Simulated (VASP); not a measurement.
A run of VASP 6.6.1 is set up as follows.

INCAR

```
SYSTEM = WS2
  PREC = Accurate
  ENCUT = 520
  EDIFF = 1E-7
  ISMEAR = 0
  SIGMA = 0.02
  LREAL = .FALSE.
  LASPH = .TRUE.
  NELM = 100
  ALGO = Normal
  ISIF = 2
  LWAVE = .FALSE.
  LCHARG = .FALSE.
  LDIPOL = .TRUE.
  IDIPOL = 3
  DIPOL = 0.5 0.5 0.500
  GGA = PE
  IVDW = 12
  NBANDS = 20
```

File KPOINTS:

```
Automatic mesh
0
G
  12 12 1
  0 0 0
```

File POSCAR:

```
WS2
1.0
    3.1600000000      0.0000000000      0.0000000000
   -1.5800000000      2.7366402760      0.0000000000
    0.0000000000      0.0000000000     32.2910878415
S W
2 1
Direct
    0.3333333333      0.6666666667      0.4537394868
    0.3333333333      0.6666666667      0.5462727583
    0.6666666667      0.3333333333      0.5000061203
```

Potentials or basis: VASP PAW PBE potentials, release 64 (S, W_sv).

Run with:

```console
$ cat potpaw_PBE.64/S/POTCAR potpaw_PBE.64/W_sv/POTCAR > POTCAR
$ mpirun -np 1 vasp_std > vasp.out
```

**Question.** Estimate the largest force.

**Answer.** 1.814 eV/Å.

**Question.** What does it give for the dispersion energy per atom?

**Answer.** -0.315 eV.

Forces on the atoms (eV/Å):
```
S    0.000  0.000 -1.814
S    0.000  0.000  1.814
W    0.000  0.000  0.000
```

Time and hardware: the PBE+D3(BJ) single point behind this (3 atoms in its input) took 2.9 min on one MPI rank of AMD EPYC 7R13 (Zen 3). The host was shared with other jobs.
